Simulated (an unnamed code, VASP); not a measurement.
# One calculation of ZnO, two programs

```
Zn O
1.0
     3.20820    0.00000    0.00000
    -1.60410    2.80644    0.00000
     0.00000    0.00000   24.60000
Zn O
1 1
Direct
  0.33431 0.66862 0.33333
  0.66569 0.33138 0.33333
```

Change from the starting cell: uniaxial_x strain -1.0%.

Alike in both runs: task single point; functional HSE06; k mesh 6 × 6 × 1; no spin polarisation.

```csv
,VASP,unnamed code
version,VASP 6.6.1,unnamed code
potentials or method,"VASP PAW PBE potentials, release 64 (Zn, O)","plane waves, PAW"
plane-wave cutoff (eV),520,420
occupations,"gaussian, width 0.01 eV",fixed
valence electrons in the cell,18,18
```

VASP gave:

```
gap on the k mesh at the Fermi level (eV) : 3.26
rms of the force components (eV/Å)        : 0.005
```

**Question.** Which values does the unnamed code return?

**Answer.** gap on the k mesh at the Fermi level (eV): 3.28; rms of the force components (eV/Å): 0.006.

Atom by atom the forces differ by 0.001 eV/Å (rms over components). The unnamed code's warnings: stress exchange threshold loose, stress scf threshold loose.

Cost of the runs:

- unnamed code: 93 s of wall time on 1 NVIDIA H100 GPU, with 2 threads of an AMD EPYC 7R13 (Zen 3).

Each run was timed once on a shared host, so it is rough. A time includes anything else that the run computed. The unnamed code was a development build. These times show the scale of the cost.
